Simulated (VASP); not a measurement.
A run of VASP 6.6.1 is set up as follows.

Contents of INCAR:

```
PREC     = Accurate       # precision mode
ENCUT    = 520            # plane-wave cutoff, eV
EDIFF    = 1E-6           # SCF threshold, eV
ISMEAR   = -1             # smearing method
SIGMA    = 0.01           # smearing width, eV
LREAL    = False          # projectors in reciprocal space
LASPH    = True           # aspherical terms in the spheres
NELM     = 120            # most SCF steps
ALGO     = Normal         # electronic algorithm
ISIF     = 2              # what is computed and relaxed
LWAVE    = False          # write WAVECAR
LCHARG   = False          # write CHGCAR
GGA      = PE             # functional
NBANDS   = 106            # bands
GGA_COMPAT= False
```

The input KPOINTS:

```
regular mesh
0
Gamma
  1 1 1
```

POSCAR

```
Ti7SiO15
1.0
    4.6435389800      4.6435389800      0.0000000000
   -4.6435389800      4.6435389800      0.0000000000
    0.0000000000      0.0000000000      5.9273749100
Ti Si O
7 1 15
Direct
    0.0107841240      0.5058076416      0.0419651201
    0.4996164585     -0.0216357611      0.0022856661
   -0.0020676040      0.0029212633      0.2834573526
    0.0066857412      0.5020030003      0.5405095930
    0.4910136449     -0.0186217883      0.5137034600
   -0.0073087574      0.0070425811      0.7831272816
    0.5028461073      0.4900929032      0.7633456747
    0.5483271511      0.4917343237      0.2935269030
    0.1857366771      0.5064989247      0.2590915917
    0.7034918871     -0.0031615972      0.2095868776
   -0.0038628942      0.2135818186     -0.0205225757
   -0.0044234581      0.7995478268     -0.0227495311
    0.4947757540      0.3949826862      0.0455759934
    0.2938978236     -0.0043667126      0.2117193562
    0.7999651809      0.5080621720      0.2571590330
    0.2054817466      0.5111602401      0.7503974470
    0.6941831465      0.0058355276      0.7250270255
   -0.0007669797      0.2079895322      0.4855204949
    0.5022117850      0.6982883129      0.4487369266
    0.0004890666      0.8031708178      0.4861845326
    0.5051226037      0.3079518673      0.4835501455
    0.2962080228      0.0063530209      0.7278652128
    0.7863634861      0.5112562875      0.7258538671
```

Potentials or basis: VASP PAW PBE potentials, release 64 (Ti_sv, Si, O).

Command:

```sh
$ cat potpaw_PBE.64/Ti_sv/POTCAR potpaw_PBE.64/Si/POTCAR potpaw_PBE.64/O/POTCAR > POTCAR
$ mpirun -np 1 vasp_gam > vasp.out
```

Predict the pressure.

4.3 GPa.

Estimate the band gap on the k mesh.

0.70 eV.

What does it give for the largest force?

0.583 eV/Å.

Stress tensor (GPa, compression positive):
```
2.86 1.90 1.46
1.90 2.91 0.49
1.46 0.49 7.11
```

Caveat: the k points lie up to 1.06 Å⁻¹ apart.

The PBE single point behind this (23 atoms in its input) took 32 s on one MPI rank of AMD EPYC 9R45 (Zen 5). The host was shared with other jobs, which can slow a run.
